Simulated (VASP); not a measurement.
Ru:

```
Ru
1.0
     4.30012    0.00000    0.00000
    -2.15006    3.72402    0.00000
     0.00000    0.00000    2.65937
Ru
3
Direct
  0.00000 0.00000 0.00000
  0.33333 0.66667 0.50000
  0.66667 0.33333 0.50000
```

This isn't the form of Ru at room conditions, which is hcp.

| Item | Value |
| --- | --- |
| Program | VASP 6.6.1 |
| Task | relaxation of cell and atoms |
| Functional | PBE |
| Potentials or basis | VASP PAW PBE potentials, release 64 (Ru_pv) |
| Cutoff | 500 eV |
| k mesh | 12 × 12 × 16 |
| Occupations | methfessel-paxton, width 0.025 eV |
| Spin | no spin polarisation |

At the start: pressure -2.1 GPa; volume 14.20 Å³/atom.

Task: Where does the relaxation end?

Result: Over 8 steps the energy falls by 3.8 meV/atom and the volume is 14.11 Å³/atom (-0.6 %); space group P6/mmm (No. 191, to 0.1 Å) before and after.

The path:
| step | energy change (eV) | largest force (eV/Å) | pressure (GPa) | volume (Å³) |
| --- | --- | --- | --- | --- |
| 1 | 0.0000 | 0.0000 | -2.13 | 42.59 |
| 2 | 0.0153 | 0.0000 | 7.09 | 41.42 |
| 3 | -0.0100 | 0.0000 | 1.15 | 42.14 |
| 4 | -0.0093 | 0.0000 | -1.54 | 42.56 |
| 5 | -0.0114 | 0.0000 | -0.06 | 42.33 |
| 6 | -0.0114 | 0.0000 | -0.09 | 42.33 |
| 7 | -0.0113 | 0.0000 | 0.13 | 42.30 |
| 8 | -0.0114 | 0.0000 | 0.00 | 42.32 |

Final structure:
```
CELL_PARAMETERS angstrom
4.26843 0.00000 0.00000
-2.13422 3.69657 0.00000
0.00000 0.00000 2.68207
ATOMIC_POSITIONS crystal
Ru 0.00000 0.00000 0.00000
Ru 0.33333 0.66667 0.50000
Ru 0.66667 0.33333 0.50000
```

The PBE cell relaxation behind this (3 atoms in its input) took 11 min of wall time on one MPI rank of Intel Xeon 6975P-C (Granite Rapids). The command was `mpirun -np 1 vasp_std > vasp.out`. The host was shared, so the time is rough.
